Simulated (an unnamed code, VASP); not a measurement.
# Si in VASP and in the unnamed code

```
Si
1.0
     3.83100    0.00000    0.00000
    -1.91550    3.31774    0.00000
     0.00000    0.00000   28.00000
Si
2
Direct
  0.33333 0.66667 0.51275
  0.66667 0.33333 0.48725
```

Alike in both runs: task single point; functional LDA; k mesh 15 × 15 × 1; occupations gaussian, width 0.1 eV; no spin polarisation.

|  | VASP | unnamed code |
| --- | --- | --- |
| version | VASP 6.6.1 | unnamed code |
| potentials or method | VASP PAW LDA potentials, release 64 (Si) | scalar-relativistic, plane waves, PAW |
| plane-wave cutoff (eV) | 520 | 420 |
| valence electrons in the cell | 8 | 8 |

The unnamed code gave:

| Property | Result |
| --- | --- |
| gap on the k mesh at the Fermi level (eV) | none |
| rms of the force components (eV/Å) | 0.518 |

Q: Estimate VASP's values.

A: gap on the k mesh at the Fermi level (eV): none; rms of the force components (eV/Å): 0.521.

The unnamed code warns that its potentials were made for another functional, while VASP's fit it. LDA's correlation is that of Perdew and Zunger in VASP and of Perdew and Wang (1992) in the unnamed code. Atom by atom the forces differ by 0.003 eV/Å (rms over components). A gap of «none» marks a metal or a gap that the smearing closes.

Run times:

|  | VASP | unnamed code |
| --- | --- | --- |
| wall time | not given | 5.2 s |
| run on | 1 core | 1 thread |
| processor | AMD EPYC 7R43 (Zen 3) | Arm Neoverse V1 |
| launch command | `mpirun -np 1 vasp_std > vasp.out` | `dft run input.yaml --threads 1 --pin off --max-ram 3072MiB --backend cpu --events-out ev --progress --plain --runs-dir out` |

Each run was timed once on a shared host, so it is rough. A time includes anything else that the run computed. The unnamed code was a development build. These times show the scale of the cost.
